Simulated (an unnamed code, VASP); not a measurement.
**One calculation of La, two programs**

```xyz
4
Lattice="3.7697 0.0000 0.0000 -1.8848 3.2646 0.0000 0.0000 0.0000 12.0985" Properties=species:S:1:pos:R:3 pbc="T T T"
La    0.0000    0.0000    0.0000
La    0.0000    0.0000    6.0492
La    0.0000    2.1764    3.0246
La    1.8848    1.0882    9.0738
```

Alike in both runs: functional PBE; k mesh 9 × 9 × 3; occupations fermi-dirac, width 0.08 eV; no spin polarisation.

The unnamed code relaxed the structure, and its values are those at the end. VASP's run is a single point on that final structure, the one shown.

|  | VASP | unnamed code |
| --- | --- | --- |
| version | VASP 6.6.1 | unnamed code |
| potentials or method | VASP PAW PBE potentials, release 64 (La) | PAW with the unnamed code's default frozen-core files, scalar-relativistic |
| plane-wave cutoff (eV) | 520 | 420 |
| valence electrons in the cell | 44 | 44 |

|  | VASP | unnamed code | unnamed code less VASP |
| --- | --- | --- | --- |
| pressure (GPa) | 0.1 | 0.0 | -0.07 |

Spin-orbit coupling is off throughout.

Cost of the runs:

|  | unnamed code | VASP |
| --- | --- | --- |
| wall time | 29 s | not given |
| run on | 1 thread | 1 core |
| processor | Arm Neoverse V1 | Intel Xeon 6975P-C (Granite Rapids) |
| launch command | `dft run input.yaml --threads 1 --pin off --max-ram 3072MiB --backend cpu --events-out ev --progress --plain --runs-dir out` | `mpirun -np 1 vasp_std > vasp.out` |

Each time is that of a single run on a host shared with other jobs, which can slow it. The unnamed code's time covers its whole relaxation, of 4 steps. The unnamed code was a development build.
